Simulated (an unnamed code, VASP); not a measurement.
# Two plane-wave programs on B2P

File POSCAR:

```
B2P
1.0
    1.5151200000      0.8747500000      3.9248800000
   -1.5151200000      0.8747500000      3.9248800000
    0.0000000000     -1.7495000000      3.9248800000
B P
2 1
Direct
    0.4293400000      0.4293400000      0.4293400000
    0.5706600000      0.5706600000      0.5706600000
    0.0000000000      0.0000000000      0.0000000000
```

INCAR.step1

```
PREC     = Accurate       # precision mode
ENCUT    = 520            # plane-wave cutoff, eV
EDIFF    = 1E-5           # SCF threshold, eV
ISMEAR   = -1             # smearing method
SIGMA    = 0.05           # smearing width, eV
LREAL    = F              # projectors in reciprocal space
LASPH    = T              # aspherical terms in the spheres
NELM     = 100            # most SCF steps
ALGO     = Normal         # electronic algorithm
ISIF     = 2              # what is computed and relaxed
LWAVE    = T              # write WAVECAR
NBANDS   = 12             # bands
GGA      = PE             # functional
```

Contents of INCAR.step2:

```
PREC     = Accurate       # precision mode
ENCUT    = 520            # plane-wave cutoff, eV
EDIFF    = 1E-7           # SCF threshold, eV
ISMEAR   = -1             # smearing method
SIGMA    = 0.05           # smearing width, eV
LREAL    = F              # projectors in reciprocal space
LASPH    = T              # aspherical terms in the spheres
NELM     = 100            # most SCF steps
ALGO     = Normal         # electronic algorithm
ISIF     = 2              # what is computed and relaxed
LWAVE    = F              # write WAVECAR
LCHARG   = T              # write CHGCAR
GGA      = PE             # functional
LHFCALC  = T              # exact exchange
AEXX     = 0.25           # exact-exchange fraction
HFSCREEN = 0.1            # screening, 1/A
PRECFOCK = Normal       
LELF     = T              # ELF
LVHAR    = T            
NBANDS   = 12             # bands
ISTART   = 1
```

Contents of KPOINTS:

```
Automatic mesh
0
Gamma
  5 5 5
```

Contents of input:

```
crystal:
  lattice:
    - [1.51512, 0.87475, 3.92488]
    - [-1.51512, 0.87475, 3.92488]
    - [0.0, -1.7495, 3.92488]
  atoms:
    - { symbol: B, position: [0.42934, 0.42934, 0.42934] }
    - { symbol: B, position: [0.57066, 0.57066, 0.57066] }
    - { symbol: P, position: [0.0, 0.0, 0.0] }
hamiltonian:
  xc: { exchange: pbe, correlation: pbe, exx: { coeff: 0.25, omega: 0.1 } }
  pseudopotentials: { kind: paw }
kpoints:
  mp_grid: { grid: [5, 5, 5] }
scf:
  occupations: { method: fermi_dirac, width: 0.05 }
output:
  forces: true
  stress: true
  eigenvalues: true
```

Alike in both runs: task single point; functional PBE-based screened hybrid with 25 % exact exchange with a share of 0.25 of exact exchange and HFSCREEN = 0.1; k mesh 5 × 5 × 5; occupations fermi-dirac, width 0.05 eV; no spin polarisation.

|  | VASP | unnamed code |
| --- | --- | --- |
| version | VASP 6.6.1 | unnamed code |
| potentials or method | VASP PAW PBE potentials, release 64 (B, P) | unnamed-code PAW |
| plane-wave cutoff (eV) | 520 | 420 |
| valence electrons in the cell | 11 | 11 |

|  | VASP | unnamed code | unnamed code less VASP |
| --- | --- | --- | --- |
| gap on the k mesh at the Fermi level (eV) | none | none | - |
| pressure (GPa) | -2.8 | -2.2 | +0.59 |
| traceless stress, the component that is largest in VASP (GPa) | 2.32 | 2.23 | -0.096 |
| rms of the force components (eV/Å) | 0.054 | 0.070 | +0.0162 |

VASP's potentials were made for PBE, not for PBE-based screened hybrid with 25 % exact exchange. Atom by atom the forces differ by 0.016 eV/Å (rms over components). A gap of «none» marks a metal or a gap that the smearing closes. With one functional, cell and mesh, what is left measures potentials, basis and numerics.

The k mesh is coarse, so the values compare programs but aren't converged.

Run times:

|  | VASP | unnamed code |
| --- | --- | --- |
| wall time | not given | 15 s |
| run on | 1 core | 2 threads |
| processor | Intel Xeon (Emerald Rapids) | AMD EPYC 7R13 (Zen 3) |
| GPUs | none | 1 NVIDIA H100 GPU |
| launch command | `mpirun -np 1 vasp_std > vasp.out` | not recorded |

Each run was timed once on a host shared with other jobs, which can slow it. A run may also have computed things that aren't shown. The unnamed code was a development build. These times show the scale of the cost.
